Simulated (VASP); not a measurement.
# BeS2 (P-42_1m) in VASP: a series of runs

Runs on BeS2. Level: PBE. Tasks: single point, relaxation of cell and atoms, relaxation of shape and atoms at fixed volume.

Program: VASP 6.6.1. These are calculated values, not measurements. Logs are shortened: lines on timing, memory, paths and dates and some standing lists are left out, and cuts for length are marked.

**1. The cell of the first run**

Symmetry: P-42_1m, No. 113, tetragonal system. Conventional cell: a = 4.682 Å, b = 4.682 Å, c = 5.563 Å, α = 90.00°, β = 90.00°, γ = 90.00°. Within 2.8 Å of Be (site symmetry -4) lie 4 S at 2.10 Å. S (site symmetry m) has 2 Be at 2.10 Å and 1 S at 2.12 Å within 2.8 Å.

**2. Single point, PBE**

Contents of INCAR:

```
PREC = Accurate
ENCUT = 520
EDIFF = 1E-7
ISMEAR = 0
SIGMA = 0.2
LREAL = F
LASPH = T
NELM = 80
ALGO = Normal
ISIF = 2
LWAVE = F
LCHARG = F
GGA = PE
NBANDS = 23
```

Contents of KPOINTS:

```
regular mesh
0
Gamma
  4 4 3
```

Contents of POSCAR:

```
BeS2
1.0
    4.6819197282      0.0000000000      0.0000000000
    0.0000000000      4.6819197282      0.0000000000
    0.0000000000      0.0000000000      5.5627862621
Be S
2 4
Direct
    0.0000000000      0.0000000000      0.0000000000
    0.5000000000      0.5000000000      0.0000000000
    0.8402173241      0.3402173241      0.2066447817
    0.1597826759      0.6597826759      0.2066447817
    0.3402173241      0.1597826759      0.7933552183
    0.6597826759      0.8402173241      0.7933552183
```

Potentials or basis: VASP PAW PBE potentials, release 64 (Be, S).

Command:

```console
$ cat potpaw_PBE.64/Be/POTCAR potpaw_PBE.64/S/POTCAR > POTCAR
$ mpirun -np 1 vasp_std > vasp.out
```

OUTCAR:

```text
PREC = Accurate
   ENCUT = 520
   EDIFF = 1E-7
   ISMEAR = 0
   LREAL = F
   LASPH = T
   NELM = 80
   ISIF = 2
   GGA = PE

 ion  position               nearest neighbor table
   1  0.000  0.000  0.000-   3 2.10   4 2.10   5 2.10   6 2.10
   2  0.500  0.500  0.000-   3 2.10   4 2.10   5 2.10   6 2.10
   3  0.840  0.340  0.207-   1 2.10   2 2.10   4 2.12
   4  0.160  0.660  0.207-   1 2.10   2 2.10   3 2.12
   5  0.340  0.160  0.793-   1 2.10   2 2.10   6 2.12
   6  0.660  0.840  0.793-   1 2.10   2 2.10   5 2.12

  LATTYP: Found a simple tetragonal cell.
 ALAT       =     4.6819197282
 C/A-ratio  =     1.1881421692

  Lattice vectors:

 A1 = (   4.6819197282,   0.0000000000,   0.0000000000)
 A2 = (   0.0000000000,   4.6819197282,   0.0000000000)
 A3 = (   0.0000000000,   0.0000000000,   5.5627862621)

Analysis of symmetry for initial positions (statically):
=====================================================================
 Subroutine PRICEL returns:
 Original cell was already a primitive cell.

 Routine SETGRP: Setting up the symmetry group for a
 simple tetragonal supercell.

 Subroutine GETGRP returns: Found  8 space group operations
 (whereof  4 operations were pure point group operations)
 out of a pool of 16 trial point group operations.

The static configuration has the point symmetry S_4 .
 The point group associated with its full space group is D_2d.

Analysis of symmetry for dynamics (positions and initial velocities):
=====================================================================
 Subroutine PRICEL returns:
 Original cell was already a primitive cell.

 Routine SETGRP: Setting up the symmetry group for a
 simple tetragonal supercell.

 Subroutine GETGRP returns: Found  8 space group operations
 (whereof  4 operations were pure point group operations)
 out of a pool of 16 trial point group operations.

The dynamic configuration has the point symmetry S_4 .
 The point group associated with its full space group is D_2d.

 Subroutine INISYM returns: Found  8 space group operations
 (whereof  4 operations are pure point group operations),
 and found     1 'primitive' translations

----------------------------------------------------------------------------------------

                                     Primitive cell

  volume of cell :     121.9383

  direct lattice vectors                    reciprocal lattice vectors
     4.681919728  0.000000000  0.000000000     0.213587600  0.000000000  0.000000000
     0.000000000  4.681919728  0.000000000     0.000000000  0.213587600  0.000000000
     0.000000000  0.000000000  5.562786262     0.000000000  0.000000000  0.179766030

  length of vectors
     4.681919728  4.681919728  5.562786262     0.213587600  0.213587600  0.179766030

  position of ions in fractional coordinates (direct lattice)
     0.000000000  0.000000000  0.000000000
     0.500000000  0.500000000  0.000000000
     0.840217324  0.340217324  0.206644782
     0.159782676  0.659782676  0.206644782
     0.340217324  0.159782676  0.793355218
     0.659782676  0.840217324  0.793355218

  ion indices of the primitive-cell ions
   primitive index   ion index
                 1           1
                 2           2
                 3           3
                 4           4
                 5           5
                 6           6

----------------------------------------------------------------------------------------

 KPOINTS: regular mesh

Automatic generation of k-mesh.
 Grid dimensions read from file:
 generate k-points for:    4    4    3

 Generating k-lattice:

  Cartesian coordinates                     Fractional coordinates (reciprocal lattice)
     0.053396900  0.000000000  0.000000000     0.250000000  0.000000000  0.000000000
     0.000000000  0.053396900  0.000000000     0.000000000  0.250000000  0.000000000
     0.000000000  0.000000000  0.059922010     0.000000000  0.000000000  0.333333333

  Length of vectors
     0.053396900  0.053396900  0.059922010

  Shift w.r.t. Gamma in fractional coordinates (k-lattice)
     0.000000000  0.000000000  0.000000000

 Subroutine IBZKPT returns following result:
 ===========================================

 Found     12 irreducible k-points:

 Following reciprocal coordinates:
            Coordinates               Weight
  0.000000  0.000000  0.000000      1.000000
  0.250000  0.000000  0.000000      4.000000
  0.500000  0.000000  0.000000      2.000000
  0.250000  0.250000  0.000000      4.000000
  0.500000  0.250000  0.000000      4.000000
  0.500000  0.500000  0.000000      1.000000
  0.000000  0.000000  0.333333      2.000000
  0.250000  0.000000  0.333333      8.000000
  0.500000  0.000000  0.333333      4.000000
  0.250000  0.250000  0.333333      8.000000
  0.500000  0.250000  0.333333      8.000000
  0.500000  0.500000  0.333333      2.000000
   k-points           NKPTS =     12   k-points in BZ     NKDIM =     12   number of bands    NBANDS=     23
   number of dos      NEDOS =    301   number of ions     NIONS =      6
   total plane-waves  NPLWV =  54432
   dimension x,y,z NGX =    36 NGY =   36 NGZ =   42
   dimension x,y,z NGXF=    72 NGYF=   72 NGZF=   84
   ions per type =               2   4
   NGX,Y,Z   is equivalent  to a cutoff of  12.78, 12.78, 12.55 a.u.
   NGXF,Y,Z  is equivalent  to a cutoff of  25.57, 25.57, 25.10 a.u.
 SYSTEM =  unknown system
   PREC   = accura    normal or accurate (medium, high low for compatibility)
   ISTART =      0    job   : 0-new  1-cont  2-samecut
   ICHARG =      2    charge: 1-file 2-atom 10-const
   ISPIN  =      1    spin polarized calculation?
   LNONCOLLINEAR =      F non collinear calculations
   LSORBIT =      F    spin-orbit coupling
   LASPH  =      T    aspherical Exc in radial PAW
   ENCUT  =  520.0 eV  38.22 Ry    6.18 a.u.   8.71  8.71 10.34*2*pi/ulx,y,z
   NELM   =     80;   NELMIN=  2; NELMDL= -5     # of ELM steps
   EDIFF  = 0.1E-06   stopping-criterion for ELM
   LREAL  =      F    real-space projection
   EDIFFG = 0.1E-05   stopping-criterion for IOM
   NSW    =      0    number of steps for IOM
   IBRION =     -1    ionic relax: 0-MD 1-quasi-New 2-CG
   NFREE  =      0    steps in history (QN), initial steepest desc. (CG)
   ISIF   =      2    stress and relaxation
   ISYM   =      2    0-nonsym 1-usesym 2-fastsym
   POTIM  = 0.5000    time-step for ionic-motion
   TEBEG  =    0.0;   TEEND  =   0.0 temperature during run
   PSTRESS=    0.0 pullay stress
   NELECT =      28.0000    total number of electrons
   NUPDOWN=      -1.0000    fix difference up-down
   EMIN   =  10.00;   EMAX   =-10.00  energy-range for DOS
   EFERMI =   0.00;   METHOD = LEGACY
   ISMEAR =     0;   SIGMA  =   0.20  broadening in eV -4-tet -1-fermi 0-gaus
   EFERMI_NEDOS =   21; number of points for ismear=-14 and -15
   IALGO  =     38    algorithm
   IMIX   =      4    mixing-type and parameters
     AMIX     =   0.40;   BMIX     =  1.00
     AMIX_MAG =   1.60;   BMIX_MAG =  1.00
  volume/ion in A,a.u.               =      20.32       137.15
  Fermi-wavevector in a.u.,A,eV,Ry     =   1.002492  1.894434 13.673711  1.004989
  Thomas-Fermi vector in A             =   2.134982
   LORBIT       =      0    0 simple, 1 ext, 2 COOP (PROOUT), +10 PAW based schemes
   GGA     = PE    functional components
   LHFCALC =     F    Hartree Fock is set to
   AEXX    =    0.0000 exact exchange contribution
   IVDW    =     0    specifies the selected vdW correction
   LEPSILON=     F    determine dielectric tensor
   LRPA    =     F    only Hartree local field effects (RPA)
 non-spin polarized calculation
 Gauss-broadening in eV      SIGMA  =   0.20
  energy-cutoff  :      520.00
  volume of cell :      121.94
 maximum number of plane-waves:      3317
 NGX is ok and might be reduce to    36

 number of electron      27.9999995 magnetization

 Free energy of the ion-electron system (eV)
  ---------------------------------------------------
  ext. energy  EPLUGINS =         0.00000000
  ---------------------------------------------------
  free energy    TOTEN  =       -27.53169625 eV

  energy without entropy =      -27.53169625  energy(sigma->0) =      -27.53169625

 E-fermi :   2.8577     XC(G=0):  -8.3799

 val. band max:        1.9676103401   @ k =   0.5000   0.0000   0.0000
 cond. band min:       4.2742528987   @ k =   0.2500   0.2500   0.0000
 fundamental gap:      2.3066425586
 Fermi energy:         2.8576829838

 k-point     1 :       0.0000    0.0000    0.0000
  band No.  band energies     occupation
      1     -12.6163      2.00000
      2     -11.5975      2.00000
      3      -8.2320      2.00000
      4      -8.2320      2.00000
      5      -3.1743      2.00000
      6      -2.5964      2.00000
[... 15 lines left out ...]
     22       9.8410      0.00000
     23       9.9544      0.00000

 k-point     2 :       0.2500    0.0000    0.0000
  band No.  band energies     occupation
      1     -12.4346      2.00000
      2     -11.6809      2.00000
      3      -8.4322      2.00000
      4      -8.3364      2.00000
      5      -3.2620      2.00000
      6      -2.5963      2.00000
[... 15 lines left out ...]
     22       9.8015      0.00000
     23      10.2057      0.00000

 k-point     3 :       0.5000    0.0000    0.0000
  band No.  band energies     occupation
      1     -12.0121      2.00000
      2     -12.0121      2.00000
      3      -8.5247      2.00000
      4      -8.5247      2.00000
      5      -3.1036      2.00000
      6      -3.1036      2.00000
[... 15 lines left out ...]
     22       9.2648      0.00000
     23      10.2947      0.00000
[... 183 lines left out ...]
 k-point    11 :       0.5000    0.2500    0.3333
  band No.  band energies     occupation
      1     -11.9161      2.00000
      2     -11.9161      2.00000
      3      -8.7011      2.00000
      4      -8.7011      2.00000
      5      -3.2717      2.00000
      6      -3.2717      2.00000
[... 15 lines left out ...]
     22       9.1571      0.00000
     23      10.6508      0.00000

 k-point    12 :       0.5000    0.5000    0.3333
  band No.  band energies     occupation
      1     -11.8246      2.00000
      2     -11.8246      2.00000
      3      -8.8601      2.00000
      4      -8.8601      2.00000
      5      -2.9683      2.00000
      6      -2.9683      2.00000
[... 15 lines left out ...]
     22       9.5106      0.00000
     23      10.3197      0.00000

------------------------ aborting loop because EDIFF is reached ----------------------------------------

  FORCE on cell =-STRESS in cart. coord.  units (eV):
  Direction    XX          YY          ZZ          XY          YZ          ZX
  --------------------------------------------------------------------------------------
  -------------------------------------------------------------------------------------
  Total       -0.2439291     -0.2439291      0.2161238      0.0000000      0.0000000      0.0000000
  in kB       -3.2050432     -3.2050432      2.8397025      0.0000000      0.0000000      0.0000000
  external PRESSURE =      -1.1901280 kB  Pullay stress =       0.0000000 kB

 VOLUME and BASIS-vectors are now :
 -----------------------------------------------------------------------------
  energy-cutoff  :      520.00
  volume of cell :      121.94
      direct lattice vectors                 reciprocal lattice vectors
     4.681919728  0.000000000  0.000000000     0.213587600  0.000000000  0.000000000
     0.000000000  4.681919728  0.000000000     0.000000000  0.213587600  0.000000000
     0.000000000  0.000000000  5.562786262     0.000000000  0.000000000  0.179766030

 POSITION                                       TOTAL-FORCE (eV/Angst)
 -----------------------------------------------------------------------------------
      0.00000      0.00000      0.00000         0.000000      0.000000      0.000000
      2.34096      2.34096      0.00000         0.000000      0.000000      0.000000
      3.93383      1.59287      1.14952         0.085103      0.085103      0.003427
      0.74809      3.08905      1.14952        -0.085103     -0.085103      0.003427
      1.59287      0.74809      4.41327         0.085103     -0.085103     -0.003427
      3.08905      3.93383      4.41327        -0.085103      0.085103     -0.003427
 -----------------------------------------------------------------------------------
    total drift:                               -0.000000     -0.000000     -0.000000

  FREE ENERGIE OF THE ION-ELECTRON SYSTEM (eV)
  ---------------------------------------------------
  free  energy   TOTEN  =       -27.5316962460 eV

  energy  without entropy=      -27.5316962460  energy(sigma->0) =      -27.53169625
```

It took 21 s on 1 thread of Intel Xeon Platinum 8488C (Sapphire Rapids), shared host; peak memory 0.22 GiB.

Results:

```yaml
Free_energy: -27.5317 eV
Pressure: -0.1 GPa
Largest_force: 0.120 eV/Å
Band_gap_on_the_k_mesh: 2.31 eV (least direct gap 2.53 eV)
```

Forces in eV/Å, atoms in the order of the input:
```
Be   0.000  0.000  0.000
Be   0.000  0.000  0.000
S    0.085  0.085  0.003
S   -0.085 -0.085  0.003
S    0.085 -0.085 -0.003
S   -0.085  0.085 -0.003
```

Caveat: this functional lacks dispersion, which binds layers or chains, so the pressure and a relaxed spacing across them are unreliable. A k mesh can miss the band edges.

**3. Relaxation of cell and atoms, PBE**

This run uses another cell than the first one, of 17.30 Å³/atom.

Contents of INCAR:

```
SYSTEM = BeS2
ALGO = Normal ; EDIFF = 1E-6
EDIFFG = -0.08 ; ENCUT = 600
GGA = PE ; IBRION = 2
ISIF = 3 ; ISMEAR = 0
LASPH = .TRUE. ; LCHARG = .FALSE.
LREAL = .FALSE. ; LWAVE = .FALSE.
NELM = 60 ; NSW = 36
PREC = Accurate ; SIGMA = 0.2
```

Contents of KPOINTS:

```
k-points
0
G
  4 4 3
  0 0 0
```

Contents of POSCAR:

```
BeS2
1.0
    4.5700000000      0.0000000000      0.0000000000
    0.0000000000      4.5700000000      0.0000000000
    0.0000000000      0.0000000000      4.9700000000
Be S
2 4
Direct
    0.0000000000      0.0000000000      0.0000000000
    0.5000000000      0.5000000000      0.0000000000
    0.8390000000      0.3390000000      0.2430000000
    0.1610000000      0.6610000000      0.2430000000
    0.3390000000      0.1610000000      0.7570000000
    0.6610000000      0.8390000000      0.7570000000
```

Potentials or basis: VASP PAW PBE potentials, release 64 (Be, S).

Command:

```console
$ cat potpaw_PBE.64/Be/POTCAR potpaw_PBE.64/S/POTCAR > POTCAR
$ mpirun -np 1 vasp_std > vasp.out
```

Run time: 2 min. Hardware: 1 thread of Intel Xeon Platinum 8488C (Sapphire Rapids), shared host; peak memory 0.23 GiB.

Results (log left out):

```
Free energy                           : -27.5280 eV
Relaxed volume                        : 20.11 Å³/atom
Relaxed cell                          : a = 4.672 Å, b = 4.672 Å, c = 5.529 Å, α = 90.00°, β = 90.00°, γ = 90.00°
Space group after relaxing (to 0.1 Å) : P-42_1m (No. 113)
Energy gained by relaxing             : 30.1 meV/atom
Ionic steps                           : 11
Pressure after relaxing               : 0.6 GPa
Largest force after relaxing          : 0.080 eV/Å
Band gap on the k mesh                : 2.35 eV (least direct gap 2.58 eV)
```

Forces on the atoms (eV/Å):
```
Be   0.000  0.000  0.000
Be   0.000  0.000  0.000
S   -0.042 -0.042  0.053
S    0.042  0.042  0.053
S   -0.042  0.042 -0.053
S    0.042 -0.042 -0.053
```

Step by step:
| step | energy change (eV) | largest force (eV/Å) | pressure (GPa) | volume (Å³) |
| --- | --- | --- | --- | --- |
| 1 | 0.0000 | 0.3940 | 2.87 | 103.80 |
| 2 | -0.0441 | 0.5749 | -0.81 | 108.51 |
| 3 | -0.0478 | 0.4639 | -0.06 | 107.43 |
| 4 | -0.0827 | 0.3409 | -0.12 | 108.86 |
| 5 | -0.1254 | 0.2329 | -0.17 | 112.84 |
| 6 | -0.1383 | 0.0332 | 0.20 | 113.08 |
| 7 | -0.1392 | 0.1060 | 0.34 | 113.16 |
| 8 | -0.1505 | 0.0626 | 0.60 | 114.19 |
| 9 | -0.1642 | 0.2159 | 1.49 | 117.21 |
| 10 | -0.1695 | 0.1810 | 1.26 | 118.07 |
| 11 | -0.1808 | 0.0797 | 0.63 | 120.68 |

Final structure:
```xyz
6
Lattice="4.6720 0.0000 0.0000 0.0000 4.6720 0.0000 0.0000 0.0000 5.5288" Properties=species:S:1:pos:R:3 pbc="T T T"
Be    0.0000    0.0000    0.0000
Be    2.3360    2.3360    0.0000
S     3.9296    1.5937    1.1424
S     0.7423    3.0783    1.1424
S     1.5937    0.7423    4.3864
S     3.0783    3.9296    4.3864
```

Levels at points of the mesh, in eV from the valence-band top:
```
           k point  band 11  band 12  band 13  band 14  band 15  band 16  band 17  band 18
(0.00, 0.00, 0.00)    -2.02    -1.49    -0.52    -0.52     3.01     3.01     4.29     5.99
(0.50, 0.00, 0.00)    -1.98    -1.98     0.00     0.00     2.58     2.58     5.61     5.61
(0.50, 0.50, 0.00)    -0.51    -0.51    -0.43    -0.43     3.54     3.54     5.39     5.39
```

Caveat: the k points lie up to 0.38 Å⁻¹ apart in the final cell; the volume moved by over 15 % at a fixed basis, so the end points are rough; this functional lacks dispersion, which binds layers or chains, so the pressure and a relaxed spacing across them are unreliable; the relaxation stopped at a loose force limit of 0.08 eV/Å, so its end isn't a converged minimum. A k mesh can miss the band edges.

[end of part 1 of 3]
